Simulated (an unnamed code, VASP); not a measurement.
# Al3Cu: VASP beside the unnamed code

```
CELL_PARAMETERS angstrom
3.48231 0.00000 0.00000
0.00000 4.04743 0.00000
0.00000 0.00000 4.03490
ATOMIC_POSITIONS crystal
Al 0.00000 0.50000 0.50000
Al 0.50000 0.00000 0.50000
Al 0.50000 0.50000 0.00000
Cu 0.00000 0.00000 0.00000
```

Change from the starting cell: strain +e along x and -e along y -0.0733, strain +e along z and -e/2 along x and y +0.0467.

Alike in both runs: task single point; functional LDA; k mesh 10 × 10 × 10; occupations gaussian, width 0.15 eV; no spin polarisation.

|  | VASP | unnamed code |
| --- | --- | --- |
| version | VASP 6.6.1 | unnamed code |
| potentials or method | VASP PAW LDA potentials, release 64 (Al, Cu), cutoff 520 eV | scalar-relativistic, plane waves, PAW |
| valence electrons in the cell | 20 | 28 |

```csv
,VASP,unnamed code,unnamed code less VASP
gap on the k mesh at the Fermi level (eV),none,none,-
pressure (GPa),1.7,1.3,-0.37
"traceless stress, the component that is largest in VASP (GPa)",6.48,6.46,-0.019
```

LDA's correlation is that of Perdew and Zunger in VASP and of Perdew and Wang (1992) in the unnamed code. A gap of «none» marks a metal or a gap that the smearing closes. VASP's potentials hold 20 valence electrons a cell and the unnamed code's 28, so a difference there can come from the potentials and not from the codes.

Time and hardware:

|  | VASP | unnamed code |
| --- | --- | --- |
| wall time | not given | 21 s |
| run on | 1 core | 2 threads |
| processor | Intel Xeon 6975P-C | Arm Neoverse N1 |
| launch command | `mpirun -np 1 vasp_std > vasp.out` | `dft run input.yaml --threads 2 --pin off --max-ram 4096MiB --backend cpu --events-out ev --progress --plain --runs-dir out` |

Each run was timed once on a host shared with other jobs, which can slow it. A time includes anything else that the run computed. The unnamed code was a development build. These times show the scale of the cost.
